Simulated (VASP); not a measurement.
V: relaxation of shape and atoms at fixed volume with PBE

V:

```
V
1.0
    -2.04699    2.04699    1.13569
     2.04699   -2.04699    1.13569
     2.04699    2.04699   -1.13569
V
2
Direct
  0.62500 0.87500 0.75000
  0.37500 0.12500 0.25000
```

```json
{"Program": "VASP 6.6.1", "Task": "relaxation of shape and atoms at fixed volume", "Functional": "PBE", "Potentials or basis": "VASP PAW PBE potentials, release 64 (V_sv)", "Cutoff": "600 eV", "k mesh": "17 × 17 × 17", "Occupations": "fermi-dirac, width 0.05 eV", "Spin": "no spin polarisation", "Dipole correction": "no", "Further INCAR settings": "ALGO = Normal; EDIFF = 1e-06; IBRION = 2; EDIFFG = -0.005; NSW = 50; ISIF = 4"}
```

```json
{"Energy gained by relaxing": "5.9 meV/atom", "Ionic steps": "3", "Pressure after relaxing": "126.7 GPa", "Band gap on the k mesh": "zero (bands 13 and 14 overlap by 1.40 eV)"}
```

The path:
| step | energy change (eV) | largest force (eV/Å) | pressure (GPa) | volume (Å³) |
| --- | --- | --- | --- | --- |
| 1 | 0.0000 | 0.0000 | 127.08 | 19.03 |
| 2 | -0.0115 | 0.0000 | 126.68 | 19.03 |
| 3 | -0.0118 | 0.0000 | 126.69 | 19.03 |

Final structure:
```
CELL_PARAMETERS angstrom
-2.02885 2.02885 1.15609
2.02885 -2.02885 1.15609
2.02885 2.02885 -1.15609
ATOMIC_POSITIONS crystal
V 0.62500 0.87500 0.75000
V 0.37500 0.12500 0.25000
```

Levels at points of the mesh, in eV from the Fermi level:
```tsv
k point	band 9	band 10	band 11	band 12	band 13	band 14	band 15	band 16	band 17
(0.00, 0.00, 0.00)	-7.44	-6.61	-3.31	-2.40	-1.47	2.10	2.10	2.23	2.23
```

Run time: 5.8 min on 1 thread of Intel(R) Xeon(R) Platinum 8488C (Sapphire Rapids), with other jobs on the host, peak memory 0.27 GiB.
